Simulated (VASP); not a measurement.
# ZnS (buck sheet) in VASP: a series of runs

ZnS (buck sheet) is run at these levels: PBE; tasks: single point.

Everything below comes from runs of VASP 6.6.1. Logs are shortened: lines on timing, memory, paths and dates and some standing lists are left out, and cuts for length are marked.

## (1) The cell of the first run

The cell holds a slab with vacuum, 2 atoms: a = 3.886 Å, b = 3.886 Å, c = 24.739 Å, α = 90.00°, β = 90.00°, γ = 120.00°.

## (2) Single point, PBE

INCAR reads:

```
  ALGO = Normal
  DIPOL = 0.5 0.5 0.373
  EDIFF = 1E-6
  ENCUT = 520
  GGA = PE
  IDIPOL = 3
  ISIF = 2
  ISMEAR = 0
  LASPH = T
  LCHARG = F
  LDIPOL = T
  LREAL = F
  LWAVE = F
  NBANDS = 16
  NELM = 80
  PREC = Accurate
  SIGMA = 0.02
```

KPOINTS reads:

```
k-points
0
Gamma
  6 6 1
```

POSCAR reads:

```
ZnS
1.0
    3.8860872160      0.0000003112      0.0000000000
   -1.9430438775      3.3654500948      0.0000000000
    0.0000000000      0.0000000000     24.7388720800
Zn S
1 1
Direct
    0.3333333333      0.6666666667      0.3732877550
    0.6666666667      0.3333333333      0.3732877550
```

Potentials or basis: VASP PAW PBE potentials, release 64 (Zn, S).

Run with:

```sh
cat potpaw_PBE.64/Zn/POTCAR potpaw_PBE.64/S/POTCAR > POTCAR
mpirun -np 1 vasp_std > vasp.out
```

OUTCAR:

```text
EDIFF = 1E-6
   ENCUT = 520
   GGA = PE
   ISIF = 2
   ISMEAR = 0
   LASPH = T
   LREAL = F
   NELM = 80
   PREC = Accurate

 ion  position               nearest neighbor table
   1  0.333  0.667  0.373-   2 2.24   2 2.24   2 2.24
   2  0.667  0.333  0.373-   1 2.24   1 2.24   1 2.24

  LATTYP: Found a hexagonal cell.
 ALAT       =     3.8860872160
 C/A-ratio  =     6.3660105152

  Lattice vectors:

 A1 = (   3.8860872160,   0.0000003112,   0.0000000000)
 A2 = (  -1.9430438775,   3.3654500948,   0.0000000000)
 A3 = (   0.0000000000,   0.0000000000,  24.7388720800)

Analysis of symmetry for initial positions (statically):
=====================================================================
 Subroutine PRICEL returns:
 Original cell was already a primitive cell.

 Routine SETGRP: Setting up the symmetry group for a
 hexagonal supercell.

 Subroutine GETGRP returns: Found 12 space group operations
 (whereof  6 operations were pure point group operations)
 out of a pool of 24 trial point group operations.

The static configuration has the point symmetry C_3v.
 The point group associated with its full space group is D_3h.

Analysis of symmetry for dynamics (positions and initial velocities):
=====================================================================
 Subroutine PRICEL returns:
 Original cell was already a primitive cell.

 Routine SETGRP: Setting up the symmetry group for a
 hexagonal supercell.

 Subroutine GETGRP returns: Found 12 space group operations
 (whereof  6 operations were pure point group operations)
 out of a pool of 24 trial point group operations.

The dynamic configuration has the point symmetry C_3v.
 The point group associated with its full space group is D_3h.

 Subroutine INISYM returns: Found 12 space group operations
 (whereof  6 operations are pure point group operations),
 and found     1 'primitive' translations

----------------------------------------------------------------------------------------

                                     Primitive cell

  volume of cell :     323.5457

  direct lattice vectors                    reciprocal lattice vectors
     3.886087216  0.000000311  0.000000000     0.257328232  0.148568552  0.000000000
    -1.943043878  3.365450095  0.000000000    -0.000000024  0.297137062  0.000000000
     0.000000000  0.000000000 24.738872080     0.000000000  0.000000000  0.040422215

  length of vectors
     3.886087216  3.886087216 24.738872080     0.297137062  0.297137062  0.040422215

  position of ions in fractional coordinates (direct lattice)
     0.333333333  0.666666667  0.373287755
     0.666666667  0.333333333  0.373287755

  ion indices of the primitive-cell ions
   primitive index   ion index
                 1           1
                 2           2

----------------------------------------------------------------------------------------

 KPOINTS: k-points

Automatic generation of k-mesh.
 Grid dimensions read from file:
 generate k-points for:    6    6    1

 Generating k-lattice:

  Cartesian coordinates                     Fractional coordinates (reciprocal lattice)
     0.042888039  0.024761425  0.000000000     0.166666667 -0.000000000  0.000000000
    -0.000000004  0.049522844  0.000000000     0.000000000  0.166666667  0.000000000
     0.000000000  0.000000000  0.040422215     0.000000000  0.000000000  1.000000000

  Length of vectors
     0.049522844  0.049522844  0.040422215

  Shift w.r.t. Gamma in fractional coordinates (k-lattice)
     0.000000000  0.000000000  0.000000000

 Subroutine IBZKPT returns following result:
 ===========================================

 Found      7 irreducible k-points:

 Following reciprocal coordinates:
            Coordinates               Weight
  0.000000  0.000000  0.000000      1.000000
  0.166667 -0.000000  0.000000      6.000000
  0.333333 -0.000000  0.000000      6.000000
  0.500000 -0.000000  0.000000      3.000000
  0.166667  0.166667  0.000000      6.000000
  0.333333  0.166667  0.000000     12.000000
  0.333333  0.333333  0.000000      2.000000
   k-points           NKPTS =      7   k-points in BZ     NKDIM =      7   number of bands    NBANDS=     16
   number of dos      NEDOS =    301   number of ions     NIONS =      2
   total plane-waves  NPLWV = 172800
   dimension x,y,z NGX =    30 NGY =   30 NGZ =  192
   dimension x,y,z NGXF=    60 NGYF=   60 NGZF=  384
   ions per type =               1   1
   NGX,Y,Z   is equivalent  to a cutoff of  12.83, 12.83, 12.90 a.u.
   NGXF,Y,Z  is equivalent  to a cutoff of  25.67, 25.67, 25.80 a.u.
 SYSTEM =  unknown system
   PREC   = accura    normal or accurate (medium, high low for compatibility)
   ISTART =      0    job   : 0-new  1-cont  2-samecut
   ICHARG =      2    charge: 1-file 2-atom 10-const
   ISPIN  =      1    spin polarized calculation?
   LNONCOLLINEAR =      F non collinear calculations
   LSORBIT =      F    spin-orbit coupling
   LASPH  =      T    aspherical Exc in radial PAW
   ENCUT  =  520.0 eV  38.22 Ry    6.18 a.u.   7.23  7.23 46.00*2*pi/ulx,y,z
   NELM   =     80;   NELMIN=  2; NELMDL= -5     # of ELM steps
   EDIFF  = 0.1E-05   stopping-criterion for ELM
   LREAL  =      F    real-space projection
   EDIFFG = 0.1E-04   stopping-criterion for IOM
   NSW    =      0    number of steps for IOM
   IBRION =     -1    ionic relax: 0-MD 1-quasi-New 2-CG
   NFREE  =      0    steps in history (QN), initial steepest desc. (CG)
   ISIF   =      2    stress and relaxation
   ISYM   =      2    0-nonsym 1-usesym 2-fastsym
   POTIM  = 0.5000    time-step for ionic-motion
   TEBEG  =    0.0;   TEEND  =   0.0 temperature during run
   PSTRESS=    0.0 pullay stress
   NELECT =      18.0000    total number of electrons
   NUPDOWN=      -1.0000    fix difference up-down
   EMIN   =  10.00;   EMAX   =-10.00  energy-range for DOS
   EFERMI =   0.00;   METHOD = LEGACY
   ISMEAR =     0;   SIGMA  =   0.02  broadening in eV -4-tet -1-fermi 0-gaus
   EFERMI_NEDOS =   21; number of points for ismear=-14 and -15
   IALGO  =     38    algorithm
   IMIX   =      4    mixing-type and parameters
     AMIX     =   0.40;   BMIX     =  1.00
     AMIX_MAG =   1.60;   BMIX_MAG =  1.00
  volume/ion in A,a.u.               =     161.77      1091.70
  Fermi-wavevector in a.u.,A,eV,Ry     =   0.624962  1.181007  5.314134  0.390578
  Thomas-Fermi vector in A             =   1.685702
   LORBIT       =      0    0 simple, 1 ext, 2 COOP (PROOUT), +10 PAW based schemes
   GGA     = PE    functional components
   LHFCALC =     F    Hartree Fock is set to
   AEXX    =    0.0000 exact exchange contribution
   IVDW    =     0    specifies the selected vdW correction
   LEPSILON=     F    determine dielectric tensor
   LRPA    =     F    only Hartree local field effects (RPA)
 non-spin polarized calculation
 Gauss-broadening in eV      SIGMA  =   0.02
  energy-cutoff  :      520.00
  volume of cell :      323.55
 maximum number of plane-waves:      8763
 NGX is ok and might be reduce to    30
   NGX = 15   NGY = 15   NGZ = 91

 dipolmoment           0.000000      0.000000     -0.000000 electrons x Angstroem

 number of electron      18.0000003 magnetization

 dipolmoment           0.000000      0.000000      0.000000 electrons x Angstroem

 Free energy of the ion-electron system (eV)
  ---------------------------------------------------
  ext. energy  EPLUGINS =         0.00000000
  ---------------------------------------------------
  free energy    TOTEN  =        -6.39510709 eV

  energy without entropy =       -6.39510709  energy(sigma->0) =       -6.39510709

 E-fermi :  -4.9749     XC(G=0):  -1.6475

 val. band max:       -5.1115230777   @ k =   0.0000   0.0000   0.0000
 cond. band min:      -2.5587745216   @ k =   0.0000   0.0000   0.0000
 fundamental gap:      2.5527485561
 Fermi energy:        -4.9748893239

 k-point     1 :       0.0000    0.0000    0.0000
  band No.  band energies     occupation
      1     -17.2053      2.00000
      2     -11.3376      2.00000
      3     -11.3376      2.00000
      4     -10.7363      2.00000
      5     -10.7363      2.00000
      6     -10.6377      2.00000
[... 8 lines left out ...]
     15       1.9602      0.00000
     16       1.9864      0.00000

 k-point     2 :       0.1667   -0.0000    0.0000
  band No.  band energies     occupation
      1     -17.0495      2.00000
      2     -11.3354      2.00000
      3     -11.2599      2.00000
      4     -10.7768      2.00000
      5     -10.7407      2.00000
      6     -10.6249      2.00000
[... 8 lines left out ...]
     15       1.8088      0.00000
     16       2.3866      0.00000

 k-point     3 :       0.3333   -0.0000    0.0000
  band No.  band energies     occupation
      1     -16.7044      2.00000
      2     -11.2512      2.00000
      3     -11.0865      2.00000
      4     -10.8501      2.00000
      5     -10.7496      2.00000
      6     -10.5948      2.00000
[... 8 lines left out ...]
     15       3.1542      0.00000
     16       3.1821      0.00000

 k-point     4 :       0.5000   -0.0000    0.0000
  band No.  band energies     occupation
      1     -16.5109      2.00000
      2     -11.1111      2.00000
      3     -10.9884      2.00000
      4     -10.8834      2.00000
      5     -10.7541      2.00000
      6     -10.5618      2.00000
[... 8 lines left out ...]
     15       4.2977      0.00000
     16       4.3115      0.00000

 k-point     5 :       0.1667    0.1667    0.0000
  band No.  band energies     occupation
      1     -16.7964      2.00000
      2     -11.3031      2.00000
      3     -11.1172      2.00000
      4     -10.8284      2.00000
      5     -10.7517      2.00000
      6     -10.6004      2.00000
[... 8 lines left out ...]
     15       2.1756      0.00000
     16       2.9052      0.00000

 k-point     6 :       0.3333    0.1667    0.0000
  band No.  band energies     occupation
      1     -16.5156      2.00000
      2     -11.1800      2.00000
      3     -10.9564      2.00000
      4     -10.8723      2.00000
      5     -10.7653      2.00000
      6     -10.5149      2.00000
[... 8 lines left out ...]
     15       3.6810      0.00000
     16       3.7838      0.00000

 k-point     7 :       0.3333    0.3333    0.0000
  band No.  band energies     occupation
      1     -16.4190      2.00000
      2     -11.1309      2.00000
      3     -10.9271      2.00000
      4     -10.8749      2.00000
      5     -10.7812      2.00000
      6     -10.3576      2.00000
[... 8 lines left out ...]
     15       4.8949      0.00000
     16       4.9596      0.00000

------------------------ aborting loop because EDIFF is reached ----------------------------------------

 vacuum level on the upper side and lower side of the slab       (xc-potential included)        -0.007        -0.007

  FORCE on cell =-STRESS in cart. coord.  units (eV):
  Direction    XX          YY          ZZ          XY          YZ          ZX
  --------------------------------------------------------------------------------------
  -------------------------------------------------------------------------------------
  Total        0.0685744      0.0685744     -0.0086401      0.0000000      0.0000000      0.0000000
  in kB        0.3395760      0.3395760     -0.0427853      0.0000000      0.0000000      0.0000000
  external PRESSURE =       0.2121222 kB  Pullay stress =       0.0000000 kB

 VOLUME and BASIS-vectors are now :
 -----------------------------------------------------------------------------
  energy-cutoff  :      520.00
  volume of cell :      323.55
      direct lattice vectors                 reciprocal lattice vectors
     3.886087216  0.000000311  0.000000000     0.257328232  0.148568552  0.000000000
    -1.943043878  3.365450095  0.000000000    -0.000000024  0.297137062  0.000000000
     0.000000000  0.000000000 24.738872080     0.000000000  0.000000000  0.040422215

 POSITION                                       TOTAL-FORCE (eV/Angst)
 -----------------------------------------------------------------------------------
     -0.00000      2.24363      9.23472         0.000000      0.000000     -0.000000
      1.94304      1.12182      9.23472        -0.000000     -0.000000      0.000000
 -----------------------------------------------------------------------------------
    total drift:                                0.000002     -0.000001     -0.000111

  FREE ENERGIE OF THE ION-ELECTRON SYSTEM (eV)
  ---------------------------------------------------
  free  energy   TOTEN  =        -6.3951070928 eV

  energy  without entropy=       -6.3951070928  energy(sigma->0) =       -6.39510709

 vacuum level on the upper side and lower side of the slab         0.928         0.928
```

It took 53 s on 1 thread of Intel Xeon Platinum 8375C at 2.90GHz (Ice Lake), shared host; peak memory 0.4 GiB.

Results:

```yaml
Free_energy: -6.3951 eV
Band_gap_on_the_k_mesh: 2.55 eV, direct
```

Levels at points of the mesh, in eV from the valence-band top:
```
           k point  band 7  band 8  band 9  band 10  band 11  band 12
(0.00, 0.00, 0.00)   -1.57    0.00    0.00     2.55     5.53     5.63
(0.50, 0.00, 0.00)   -4.18   -1.50   -0.28     4.14     4.74     8.21
```

## (3) Single point, PBE

INCAR reads:

```
SYSTEM = ZnS
PREC     = Accurate       ! precision mode
ENCUT    = 520            ! plane-wave cutoff, eV
EDIFF    = 1E-6           ! SCF threshold, eV
ISMEAR   = 0              ! smearing method
SIGMA    = 0.02           ! smearing width, eV
LREAL    = .FALSE.        ! projectors in reciprocal space
LASPH    = .TRUE.         ! aspherical terms in the spheres
NELM     = 60             ! most SCF steps
ALGO     = Normal         ! electronic algorithm
ISIF     = 2              ! what is computed and relaxed
LWAVE    = .FALSE.        ! write WAVECAR
LCHARG   = .TRUE.         ! write CHGCAR
LDIPOL   = .TRUE.       
IDIPOL   = 3            
DIPOL    = 0.5 0.5 0.373
GGA      = PE             ! functional
LELF     = .TRUE.         ! ELF
LVHAR    = .TRUE.       
LVACPOTAV= .TRUE.       
NBANDS   = 16             ! bands
```

KPOINTS reads:

```
regular mesh
0
G
  6 6 1
  0 0 0
```

POSCAR reads:

```
ZnS
1.0
    3.8860872160      0.0000003112      0.0000000000
   -1.9430438775      3.3654500948      0.0000000000
    0.0000000000      0.0000000000     24.7388720800
Zn S
1 1
Direct
    0.3333333333      0.6666666667      0.3732829525
    0.6666666667      0.3333333333      0.3732925575
```

Potentials or basis: VASP PAW PBE potentials, release 64 (Zn, S).

Run with:

```sh
cat potpaw_PBE.64/Zn/POTCAR potpaw_PBE.64/S/POTCAR > POTCAR
mpirun -np 1 vasp_std > vasp.out
```

Run time: 55 s. Hardware: 1 thread of Intel Xeon Platinum 8375C at 2.90GHz (Ice Lake), shared host; peak memory 0.41 GiB.

The run converged. Its results:

* Free energy: -6.3951 eV
* Band gap on the k mesh: 2.55 eV, direct

Levels at points of the mesh, in eV from the valence-band top:
```tsv
k point	band 5	band 6	band 7	band 8	band 9	band 10	band 11	band 12	band 13	band 14
(0.00, 0.00, 0.00)	-5.62	-5.53	-1.57	0.00	0.00	2.55	5.53	5.63	6.15	6.53
(0.50, 0.00, 0.00)	-5.64	-5.45	-4.18	-1.50	-0.28	4.14	4.74	8.21	8.29	8.75
```
